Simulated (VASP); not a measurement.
CsAuF3:

```
Cs Au F
1.0
     4.57000    0.00000    0.00000
     0.00000    4.57000    0.00000
     0.00000    0.00000    4.57000
Cs Au F
1 1 3
Cartesian
  0.0000 0.0000 0.0000
  2.2850 2.2850 2.2850
  2.2850 2.2850 0.0000
  0.0000 2.2850 2.2850
  2.2850 0.0000 2.2850
```

```yaml
Program: VASP 6.6.1
Task: relaxation of cell and atoms
Functional: LDA
Potentials_or_basis: VASP PAW LDA potentials, release 64 (Cs_sv, Au, F)
Cutoff: 600 eV
k_mesh: 4 × 4 × 4
Occupations: fermi-dirac, width 0.05 eV
Spin: no spin polarisation
```

At the start: pressure -7.3 GPa; volume 19.09 Å³/atom.

**Question.** How do energy, volume and symmetry change on relaxing?

**Answer.** Over 3 steps the energy falls by 55.8 meV/atom and the volume is 16.93 Å³/atom (-11.3 %); space group Pm-3m (No. 221, to 0.1 Å) before and after.

Step by step:
```csv
step,energy change (eV),largest force (eV/Å),pressure (GPa),volume (Å³)
1,0.0000,0.0000,-7.29,95.44
2,-0.2775,0.0000,0.71,83.94
3,-0.2790,0.0000,0.01,84.63
```

Final structure:
```cif
data_structure
_symmetry_space_group_name_H-M 'P 1'
_symmetry_Int_Tables_number 1
_cell_length_a 4.3904
_cell_length_b 4.3904
_cell_length_c 4.3904
_cell_angle_alpha 90.000
_cell_angle_beta 90.000
_cell_angle_gamma 90.000
_cell_volume 84.63
loop_
_atom_site_label
_atom_site_type_symbol
_atom_site_fract_x
_atom_site_fract_y
_atom_site_fract_z
_atom_site_occupancy
Cs1 Cs 0.00000 0.00000 0.00000 1
Au1 Au 0.50000 0.50000 0.50000 1
F1 F 0.50000 0.50000 0.00000 1
F2 F 0.00000 0.50000 0.50000 1
F3 F 0.50000 0.00000 0.50000 1
```

Caveat: an odd number of electrons without spin polarisation forces a metal; a magnetic or distorted state may lie lower.

Time and hardware: the LDA cell relaxation behind this (5 atoms in its input) took 35 s of wall time on one MPI rank of Intel Xeon 8481C. Command: `mpirun -np 1 vasp_std > vasp.out`. The host was shared with other jobs.
